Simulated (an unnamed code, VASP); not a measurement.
## CaB6: VASP beside the unnamed code

Contents of INCAR:

```
SYSTEM = CaB6
PREC = Accurate
ENCUT = 500
EDIFF = 1E-7
ISMEAR = 0
SIGMA = 0.2
LREAL = .FALSE.
LASPH = .TRUE.
NELM = 120
ALGO = Normal
ISIF = 3
LWAVE = .FALSE.
LCHARG = .FALSE.
GGA = PE
IBRION = 2
NSW = 36
EDIFFG = -0.08
GGA_COMPAT = .FALSE.
NELMIN = 4
```

Contents of KPOINTS:

```
regular mesh
0
G
  4 4 4
  0 0 0
```

POSCAR

```
CaB6
1.0
    0.0000000000      3.3279587300      3.3279587300
    3.3279587300      0.0000000000      3.3279587300
    3.3279587300      3.3279587300      0.0000000000
Ca B
1 6
Direct
    0.0000000000      0.0000000000      0.0000000000
    0.5000000000      0.5000000000      0.0000000000
    0.5000000000      0.0000000000      0.5000000000
    0.0000000000      0.0000000000      0.5000000000
    0.0000000000      0.5000000000      0.0000000000
    0.0000000000      0.5000000000      0.5000000000
    0.5000000000      0.0000000000      0.0000000000
```

Input for the unnamed code:

```yaml
crystal:
  lattice:
    - [0.0, 3.32795873, 3.32795873]
    - [3.32795873, 0.0, 3.32795873]
    - [3.32795873, 3.32795873, 0.0]
  atoms:
    - { symbol: Ca, position: [0.0, 0.0, 0.0] }
    - { symbol: B, position: [0.5, 0.5, 0.0] }
    - { symbol: B, position: [0.5, 0.0, 0.5] }
    - { symbol: B, position: [0.0, 0.0, 0.5] }
    - { symbol: B, position: [0.0, 0.5, 0.0] }
    - { symbol: B, position: [0.0, 0.5, 0.5] }
    - { symbol: B, position: [0.5, 0.0, 0.0] }
basis:
  ecutwfc: 420
kpoints:
  mp_grid: { grid: [4, 4, 4] }
hamiltonian:
  xc: pbe
scf:
  occupations: { method: gaussian, width: 0.2 }
  lower_state_search: "off"
output:
  forces: true
  stress: true
  eigenvalues: true
relax:
  adjacent_minimum: "off"
  f_tol: 0.08
  max_steps: 16
  cell: { stress_tol: 0.8 }
```

Change from the starting cell: species swapped into the Zn6Mo type (Fm-3m, No. 225).

Alike in both runs: task relaxation of cell and atoms; functional PBE; k mesh 4 × 4 × 4; occupations gaussian, width 0.2 eV; no spin polarisation.

|  | VASP | unnamed code |
| --- | --- | --- |
| version | VASP 6.6.1 | unnamed code |
| potentials or method | VASP PAW PBE potentials, release 64 (Ca_sv, B) | scalar-relativistic, plane waves, PAW |
| plane-wave cutoff (eV) | 500 | 420 |
| valence electrons in the cell | 28 | 28 |

|  | VASP | unnamed code | unnamed code less VASP |
| --- | --- | --- | --- |
| gap on the k mesh at the Fermi level, each at its own relaxed structure (eV) | none | none | - |
| relaxed volume (Å³/atom) | 9.78 | 9.76 | -0.020 |
| relaxed length of the cell vector where the two differ most in proportion (Å) | 4.592 | 4.589 | -0.0032 |

A gap of «none» marks a metal or a gap that the smearing closes.

The k mesh is coarse, so the values compare programs but aren't converged.

Cost of the runs:

|  | VASP | unnamed code |
| --- | --- | --- |
| wall time | not given | 2.8 s |
| run on | 1 core | 1 thread |
| processor | Intel Xeon 8259CL | Intel Xeon at 2.3 GHz |
| launch command | `mpirun -np 1 vasp_std > vasp.out` | `dft run input.yaml --threads 1 --pin off --max-ram 2560MiB --backend cpu --events-out ev --progress --plain --runs-dir out` |

Each time is that of a single run on a host shared with other jobs, which can slow it. The unnamed code's time covers its whole relaxation, of 4 steps. The unnamed code was a development build. These times show the scale of the cost.
